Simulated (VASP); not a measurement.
# LiBe (P4/mmm) in VASP: a series of runs

The runs below take LiBe through single point, with PBE.

Everything below comes from runs of VASP 6.6.1. Logs are shortened: lines on timing, memory, paths and dates and some standing lists are left out, and cuts for length are marked.

## Step 1: The cell of the first run

Symmetry: P4/mmm, No. 123, tetragonal system. Conventional cell: a = 2.811 Å, b = 2.811 Å, c = 2.839 Å, α = 90.00°, β = 90.00°, γ = 90.00°. Be (site symmetry 4/mmm) has 8 Li at 2.44 Å and 6 Be at 2.81 to 2.84 Å within 3.2 Å. Within 3.2 Å of Li (site symmetry 4/mmm) lie 8 Be at 2.44 Å and 6 Li at 2.81 to 2.84 Å.

## Step 2: Single point, PBE

The input, INCAR:

```
SYSTEM = LiBe
PREC     = Accurate       ! precision mode
ENCUT    = 750            ! plane-wave cutoff, eV
EDIFF    = 1E-6           ! SCF threshold, eV
ISMEAR   = -1             ! smearing method
SIGMA    = 0.05           ! smearing width, eV
LREAL    = .False.        ! projectors in reciprocal space
LASPH    = .True.         ! aspherical terms in the spheres
NELM     = 120            ! most SCF steps
ALGO     = Normal         ! electronic algorithm
ISIF     = 2              ! what is computed and relaxed
LWAVE    = .False.        ! write WAVECAR
LCHARG   = .False.        ! write CHGCAR
GGA      = PE             ! functional
NBANDS   = 10             ! bands
GGA_COMPAT= .False.
```

The input, KPOINTS:

```
regular mesh
0
Gamma
  8 8 8
  0 0 0
```

The input, POSCAR:

```
LiBe
1.0
    2.8111530000      0.0000000000      0.0000000000
    0.0000000000      2.8111530000      0.0000000000
    0.0000000000      0.0000000000      2.8392645300
Be Li
1 1
Direct
    0.5000000000      0.5000000000      0.5000000000
    0.0000000000      0.0000000000      0.0000000000
```

Potentials or basis: VASP PAW PBE potentials, release 64 (Be, Li_sv).

The run is started by

```bash
$ cat potpaw_PBE.64/Be/POTCAR potpaw_PBE.64/Li_sv/POTCAR > POTCAR
$ mpirun -np 1 vasp_std > vasp.out
```

OUTCAR:

```text
SYSTEM = LiBe
   PREC = Accurate
   ENCUT = 750
   EDIFF = 1E-6
   ISMEAR = -1
   LREAL = .False.
   LASPH = .True.
   NELM = 120
   ISIF = 2
   GGA = PE

 ion  position               nearest neighbor table
   1  0.500  0.500  0.500-   2 2.44   2 2.44   2 2.44   2 2.44   2 2.44   2 2.44   2 2.44   2 2.44

   2  0.000  0.000  0.000-   1 2.44   1 2.44   1 2.44   1 2.44   1 2.44   1 2.44   1 2.44   1 2.44

  LATTYP: Found a simple tetragonal cell.
 ALAT       =     2.8111530000
 C/A-ratio  =     1.0100000000

  Lattice vectors:

 A1 = (   2.8111530000,   0.0000000000,   0.0000000000)
 A2 = (   0.0000000000,   2.8111530000,   0.0000000000)
 A3 = (   0.0000000000,   0.0000000000,   2.8392645300)

Analysis of symmetry for initial positions (statically):
=====================================================================
 Subroutine PRICEL returns:
 Original cell was already a primitive cell.

 Routine SETGRP: Setting up the symmetry group for a
 simple tetragonal supercell.

 Subroutine GETGRP returns: Found 16 space group operations
 (whereof 16 operations were pure point group operations)
 out of a pool of 16 trial point group operations.

The static configuration has the point symmetry D_4h.

Analysis of symmetry for dynamics (positions and initial velocities):
=====================================================================
 Subroutine PRICEL returns:
 Original cell was already a primitive cell.

 Routine SETGRP: Setting up the symmetry group for a
 simple tetragonal supercell.

 Subroutine GETGRP returns: Found 16 space group operations
 (whereof 16 operations were pure point group operations)
 out of a pool of 16 trial point group operations.

The dynamic configuration has the point symmetry D_4h.

 Subroutine INISYM returns: Found 16 space group operations
 (whereof 16 operations are pure point group operations),
 and found     1 'primitive' translations

----------------------------------------------------------------------------------------

                                     Primitive cell

  volume of cell :      22.4375

  direct lattice vectors                    reciprocal lattice vectors
     2.811153000  0.000000000  0.000000000     0.355725925  0.000000000  0.000000000
     0.000000000  2.811153000  0.000000000     0.000000000  0.355725925  0.000000000
     0.000000000  0.000000000  2.839264530     0.000000000  0.000000000  0.352203886

  length of vectors
     2.811153000  2.811153000  2.839264530     0.355725925  0.355725925  0.352203886

  position of ions in fractional coordinates (direct lattice)
     0.500000000  0.500000000  0.500000000
     0.000000000  0.000000000  0.000000000

  ion indices of the primitive-cell ions
   primitive index   ion index
                 1           1
                 2           2

----------------------------------------------------------------------------------------

 KPOINTS: regular mesh

Automatic generation of k-mesh.
 Grid dimensions read from file:
 generate k-points for:    8    8    8

 Generating k-lattice:

  Cartesian coordinates                     Fractional coordinates (reciprocal lattice)
     0.044465741  0.000000000  0.000000000     0.125000000  0.000000000  0.000000000
     0.000000000  0.044465741  0.000000000     0.000000000  0.125000000  0.000000000
     0.000000000  0.000000000  0.044025486     0.000000000  0.000000000  0.125000000

  Length of vectors
     0.044465741  0.044465741  0.044025486

  Shift w.r.t. Gamma in fractional coordinates (k-lattice)
     0.000000000  0.000000000  0.000000000

 Subroutine IBZKPT returns following result:
 ===========================================

 Found     75 irreducible k-points:

 Following reciprocal coordinates:
            Coordinates               Weight
  0.000000  0.000000  0.000000      1.000000
  0.125000  0.000000  0.000000      4.000000
  0.250000  0.000000  0.000000      4.000000
  0.375000  0.000000  0.000000      4.000000
  0.500000  0.000000  0.000000      2.000000
  0.125000  0.125000  0.000000      4.000000
[... 16 lines left out ...]
  0.375000  0.125000  0.125000     16.000000
  0.500000  0.125000  0.125000      8.000000
 [... further k-points ...]
   k-points           NKPTS =     75   k-points in BZ     NKDIM =     75   number of bands    NBANDS=     10
   number of dos      NEDOS =    301   number of ions     NIONS =      2
   total plane-waves  NPLWV =  21952
   dimension x,y,z NGX =    28 NGY =   28 NGZ =   28
   dimension x,y,z NGXF=    56 NGYF=   56 NGZF=   56
   ions per type =               1   1
   NGX,Y,Z   is equivalent  to a cutoff of  16.56, 16.56, 16.39 a.u.
   NGXF,Y,Z  is equivalent  to a cutoff of  33.12, 33.12, 32.79 a.u.
 SYSTEM =  LiBe
   PREC   = accura    normal or accurate (medium, high low for compatibility)
   ISTART =      0    job   : 0-new  1-cont  2-samecut
   ICHARG =      2    charge: 1-file 2-atom 10-const
   ISPIN  =      1    spin polarized calculation?
   LNONCOLLINEAR =      F non collinear calculations
   LSORBIT =      F    spin-orbit coupling
   LASPH  =      T    aspherical Exc in radial PAW
   ENCUT  =  750.0 eV  55.12 Ry    7.42 a.u.   6.28  6.28  6.34*2*pi/ulx,y,z
   NELM   =    120;   NELMIN=  2; NELMDL= -5     # of ELM steps
   EDIFF  = 0.1E-05   stopping-criterion for ELM
   LREAL  =      F    real-space projection
   EDIFFG = 0.1E-04   stopping-criterion for IOM
   NSW    =      0    number of steps for IOM
   IBRION =     -1    ionic relax: 0-MD 1-quasi-New 2-CG
   NFREE  =      0    steps in history (QN), initial steepest desc. (CG)
   ISIF   =      2    stress and relaxation
   ISYM   =      2    0-nonsym 1-usesym 2-fastsym
   POTIM  = 0.5000    time-step for ionic-motion
   TEBEG  =    0.0;   TEEND  =   0.0 temperature during run
   PSTRESS=    0.0 pullay stress
   NELECT =       5.0000    total number of electrons
   NUPDOWN=      -1.0000    fix difference up-down
   EMIN   =  10.00;   EMAX   =-10.00  energy-range for DOS
   EFERMI =   0.00;   METHOD = LEGACY
   ISMEAR =    -1;   SIGMA  =   0.05  broadening in eV -4-tet -1-fermi 0-gaus
   EFERMI_NEDOS =   21; number of points for ismear=-14 and -15
   IALGO  =     38    algorithm
   IMIX   =      4    mixing-type and parameters
     AMIX     =   0.40;   BMIX     =  1.00
     AMIX_MAG =   1.60;   BMIX_MAG =  1.00
  volume/ion in A,a.u.               =      11.22        75.71
  Fermi-wavevector in a.u.,A,eV,Ry     =   0.992521  1.875594 13.403083  0.985099
  Thomas-Fermi vector in A             =   2.124339
   LORBIT       =      0    0 simple, 1 ext, 2 COOP (PROOUT), +10 PAW based schemes
   GGA     = PE    functional components
   LHFCALC =     F    Hartree Fock is set to
   AEXX    =    0.0000 exact exchange contribution
   IVDW    =     0    specifies the selected vdW correction
   LEPSILON=     F    determine dielectric tensor
   LRPA    =     F    only Hartree local field effects (RPA)
 non-spin polarized calculation
  energy-cutoff  :      750.00
  volume of cell :       22.44
 maximum number of plane-waves:      1064
 NGX is ok and might be reduce to    28

 number of electron       5.0000001 magnetization

 Free energy of the ion-electron system (eV)
  ---------------------------------------------------
  ext. energy  EPLUGINS =         0.00000000
  ---------------------------------------------------
  free energy    TOTEN  =        -4.93920945 eV

  energy without entropy =       -4.92953605  energy(sigma->0) =       -4.93437275

 E-fermi :   2.6635     XC(G=0):  -9.1240

 val. band max:        2.6624488502   @ k =   0.3750   0.3750   0.1250
 cond. band min:       2.8472832232   @ k =   0.5000   0.2500   0.5000
 fundamental gap:      0.1848343729
 Fermi energy:         2.6635407708

 k-point     1 :       0.0000    0.0000    0.0000
  band No.  band energies     occupation
      1     -41.8012      2.00000
      2      -3.6377      2.00000
      3       8.7898      0.00000
      4       9.0864      0.00000
      5       9.0864      0.00000
      6      13.4116      0.00000
      7      13.6114      0.00000
      8      21.3408      0.00000
      9      22.3912      0.00000
     10      22.4760      0.00000

 k-point     2 :       0.1250    0.0000    0.0000
  band No.  band energies     occupation
      1     -41.7984      2.00000
      2      -3.4357      2.00000
      3       7.1350      0.00000
      4       9.0447      0.00000
      5       9.3396      0.00000
      6      13.7516      0.00000
      7      15.8407      0.00000
      8      21.3735      0.00000
      9      21.3911      0.00000
     10      21.5362      0.00000

 k-point     3 :       0.2500    0.0000    0.0000
  band No.  band energies     occupation
      1     -41.7916      2.00000
      2      -2.8302      2.00000
      3       4.3586      0.00000
      4       9.7834      0.00000
      5      10.0724      0.00000
      6      14.6309      0.00000
      7      18.5262      0.00000
      8      19.0544      0.00000
      9      19.3077      0.00000
     10      21.4776      0.00000

 k-point     4 :       0.3750    0.0000    0.0000
  band No.  band energies     occupation
      1     -41.7847      2.00000
      2      -1.8409      2.00000
      3       1.9785      2.00000
      4      10.8651      0.00000
      5      11.1406      0.00000
      6      16.0697      0.00000
      7      16.7033      0.00000
      8      17.0058      0.00000
      9      18.9558      0.00000
     10      20.9452      0.00000

 k-point     5 :       0.5000    0.0000    0.0000
  band No.  band energies     occupation
      1     -41.7819      2.00000
      2      -0.9224      2.00000
      3       0.5890      2.00000
      4      11.5884      0.00000
      5      11.8475      0.00000
      6      15.5206      0.00000
      7      15.8486      0.00000
      8      17.5573      0.00000
      9      18.9129      0.00000
     10      18.9255      0.00000

 k-point     6 :       0.1250    0.1250    0.0000
  band No.  band energies     occupation
      1     -41.7956      2.00000
      2      -3.2330      2.00000
      3       6.7557      0.00000
      4       8.1507      0.00000
      5       9.2973      0.00000
      6      15.0575      0.00000
      7      16.9617      0.00000
      8      20.2240      0.00000
      9      20.8381      0.00000
     10      21.3936      0.00000
[... 183 lines left out ...]
 k-point    21 :       0.1250    0.1250    0.1250
  band No.  band energies     occupation
      1     -41.7931      2.00000
      2      -3.0342      2.00000
      3       6.8712      0.00000
      4       7.0196      0.00000
      5       9.2895      0.00000
      6      16.9329      0.00000
      7      17.1614      0.00000
      8      19.8888      0.00000
      9      20.3040      0.00000
     10      20.4048      0.00000

 k-point    22 :       0.2500    0.1250    0.1250
  band No.  band energies     occupation
      1     -41.7864      2.00000
      2      -2.4234      2.00000
      3       4.5610      0.00000
      4       7.6995      0.00000
      5       9.7654      0.00000
      6      16.7335      0.00000
      7      17.9456      0.00000
      8      18.4667      0.00000
      9      19.2759      0.00000
     10      20.7231      0.00000

 k-point    23 :       0.3750    0.1250    0.1250
  band No.  band energies     occupation
      1     -41.7796      2.00000
      2      -1.4241      2.00000
      3       2.2788      1.99909
      4       8.9110      0.00000
      5      10.6105      0.00000
      6      14.3362      0.00000
      7      16.2221      0.00000
      8      19.0994      0.00000
      9      19.4604      0.00000
     10      20.7379      0.00000

 k-point    24 :       0.5000    0.1250    0.1250
  band No.  band energies     occupation
      1     -41.7769      2.00000
      2      -0.4694      2.00000
      3       0.8803      2.00000
      4       9.8218      0.00000
      5      11.1342      0.00000
      6      12.9325      0.00000
      7      15.3578      0.00000
      8      19.0087      0.00000
      9      20.4687      0.00000
     10      20.7085      0.00000

 [... further k-points ...]

------------------------ aborting loop because EDIFF is reached ----------------------------------------

  FORCE on cell =-STRESS in cart. coord.  units (eV):
  Direction    XX          YY          ZZ          XY          YZ          ZX
  --------------------------------------------------------------------------------------
  -------------------------------------------------------------------------------------
  Total       -0.0608049     -0.0608049      0.0159888      0.0000000      0.0000000      0.0000000
  in kB       -4.3418434     -4.3418434      1.1416970      0.0000000      0.0000000      0.0000000
  external PRESSURE =      -2.5139966 kB  Pullay stress =       0.0000000 kB

 VOLUME and BASIS-vectors are now :
 -----------------------------------------------------------------------------
  energy-cutoff  :      750.00
  volume of cell :       22.44
      direct lattice vectors                 reciprocal lattice vectors
     2.811153000  0.000000000  0.000000000     0.355725925  0.000000000  0.000000000
     0.000000000  2.811153000  0.000000000     0.000000000  0.355725925  0.000000000
     0.000000000  0.000000000  2.839264530     0.000000000  0.000000000  0.352203886

 POSITION                                       TOTAL-FORCE (eV/Angst)
 -----------------------------------------------------------------------------------
      1.40558      1.40558      1.41963         0.000000      0.000000      0.000000
      0.00000      0.00000      0.00000         0.000000      0.000000      0.000000
 -----------------------------------------------------------------------------------
    total drift:                               -0.000000     -0.000000     -0.000000

  FREE ENERGIE OF THE ION-ELECTRON SYSTEM (eV)
  ---------------------------------------------------
  free  energy   TOTEN  =        -4.9392094516 eV

  energy  without entropy=       -4.9295360478  energy(sigma->0) =       -4.93437275
```

Wall time 25 s (1 thread of Intel Xeon 8481C, shared host); peak memory 0.17 GiB.

Results:

- Free energy: -4.9392 eV
- Pressure: -0.3 GPa
- Band gap on the k mesh: zero (an odd number of electrons rules out a gap without spin polarisation)

Levels at points of the mesh, in eV from the Fermi level:
```
           k point  band 1  band 2  band 3  band 4  band 5  band 6  band 7
(0.00, 0.00, 0.00)  -44.46   -6.30    6.13    6.42    6.42   10.75   10.95
(0.50, 0.00, 0.00)  -44.45   -3.59   -2.07    8.92    9.18   12.86   13.19
(0.50, 0.50, 0.00)  -44.43   -0.84   -0.84    1.55    6.22   10.69   15.86
(0.00, 0.00, 0.50)  -44.45   -3.68   -2.10    9.11    9.11   13.11   13.11
(0.50, 0.00, 0.50)  -44.43   -0.92   -0.88    1.43    6.18   10.86   16.10
(0.50, 0.50, 0.50)  -44.41    2.54    2.54    2.62    5.17    5.17    5.19
```

(Part 1 of 2 ends here.)

The gap in the log of VASP goes by the Fermi energy; the results here count the filled bands.